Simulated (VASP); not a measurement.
A run of VASP 6.6.1 is set up as follows.

File POSCAR:

```
Si2Mo
1.0
   -1.5783144161      1.5783144161      3.8609065772
    1.5783144161     -1.5783144161      3.8609065772
    1.5783144161      1.5783144161     -3.8609065772
Si Mo
2 1
Direct
    0.3350191915      0.3350191915      0.0000000000
    0.6649808085      0.6649808085      0.0000000000
    0.0000000000      0.0000000000      0.0000000000
```

The input INCAR.step1:

```
SYSTEM = Si2Mo
PREC     = Accurate       ! precision mode
ENCUT    = 550            ! plane-wave cutoff, eV
ISMEAR   = 0              ! smearing method
SIGMA    = 0.05           ! smearing width, eV
LREAL    = .False.        ! projectors in reciprocal space
LASPH    = .True.         ! aspherical terms in the spheres
NELM     = 120            ! most SCF steps
GGA      = PE             ! functional
ALGO     = Normal         ! electronic algorithm
EDIFF    = 1E-5           ! SCF threshold, eV
LWAVE    = .True.         ! write WAVECAR
LCHARG   = .False.        ! write CHGCAR
GGA_COMPAT= .False.      
IBRION   = 2              ! ionic algorithm
ISIF     = 3              ! what is computed and relaxed
EDIFFG   = -0.005         ! ionic threshold
NELMIN   = 4            
NSW      = 100            ! ionic steps
```

The input INCAR.step2:

```
SYSTEM = Si2Mo
PREC     = Accurate       ! precision mode
ENCUT    = 550            ! plane-wave cutoff, eV
EDIFF    = 1E-7           ! SCF threshold, eV
ISMEAR   = 0              ! smearing method
SIGMA    = 0.05           ! smearing width, eV
LREAL    = .False.        ! projectors in reciprocal space
LASPH    = .True.         ! aspherical terms in the spheres
NELM     = 120            ! most SCF steps
ALGO     = Normal         ! electronic algorithm
ISIF     = 4              ! what is computed and relaxed
LWAVE    = .False.        ! write WAVECAR
LCHARG   = .False.        ! write CHGCAR
METAGGA  = R2SCAN         ! meta-GGA
LMIXTAU  = .True.       
IBRION   = 2              ! ionic algorithm
NSW      = 60             ! ionic steps
EDIFFG   = -0.01          ! ionic threshold
ISTART   = 1            
GGA_COMPAT= .False.      
NELMIN   = 4
```

File KPOINTS:

```
Automatic mesh
0
Gamma
  14 14 14
  0 0 0
```

Potentials or basis: VASP PAW PBE potentials, release 64 (Si, Mo_sv).

The run is started by

```bash
$ cat potpaw_PBE.64/Si/POTCAR potpaw_PBE.64/Mo_sv/POTCAR > POTCAR
$ cp INCAR.step1 INCAR
$ mpirun -np 1 vasp_std > vasp.out
$ cp INCAR.step2 INCAR
$ mpirun -np 1 vasp_std > vasp.out
```

Predict the band gap on the k mesh.

zero (bands 11 and 12 overlap by 1.07 eV).

Forces on the atoms (eV/Å):
```
Si   0.000  0.000  0.005
Si   0.000  0.000 -0.005
Mo   0.000  0.000  0.000
```

Caveat: the PAW data sets were made with another functional, which shifts forces and pressure a little.

The r2SCAN cell relaxation behind this (3 atoms in its input) took 30 min (wall time) on one MPI rank of Intel Xeon Platinum 8488C (Sapphire Rapids). The host was shared with other jobs.
